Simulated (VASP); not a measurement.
Input of a VASP 6.6.1 run:

File INCAR:

```
SYSTEM = MgO
PREC = Accurate
ENCUT = 840
EDIFF = 1E-6
ISMEAR = 0
SIGMA = 0.1
LREAL = .False.
LASPH = .True.
NELM = 120
ALGO = Normal
ISIF = 2
LWAVE = .False.
LCHARG = .False.
GGA = PE
IVDW = 12
NBANDS = 15
GGA_COMPAT = .False.
```

File KPOINTS:

```
regular mesh
0
Gamma
  8 8 8
  0 0 0
```

POSCAR

```
MgO
1.0
    0.0000000000      2.1100000000      2.1100000000
    2.1100000000      0.0000000000      2.1100000000
    2.1100000000      2.1100000000      0.0000000000
Mg O
1 1
Direct
    0.0000000000      0.0000000000      0.0000000000
    0.5000000000      0.5000000000      0.5000000000
```

Potentials or basis: VASP PAW PBE potentials, release 64 (Mg_sv, O).

Run with:

```console
$ cat potpaw_PBE.64/Mg_sv/POTCAR potpaw_PBE.64/O/POTCAR > POTCAR
$ mpirun -np 1 vasp_std > vasp.out
```

(1) Predict the band gap on the k mesh.

(2) What does it give for the pressure?

(3) Predict the dispersion energy per atom.

Answers

(1) 4.69 eV.

(2) -1.3 GPa.

(3) -0.291 eV.

Run time: the PBE+D3(BJ) single point behind this (2 atoms in its input) took 8.6 s of wall time on one MPI rank of Intel Xeon Platinum 8488C (Sapphire Rapids). The host was shared with other jobs, which can slow a run.
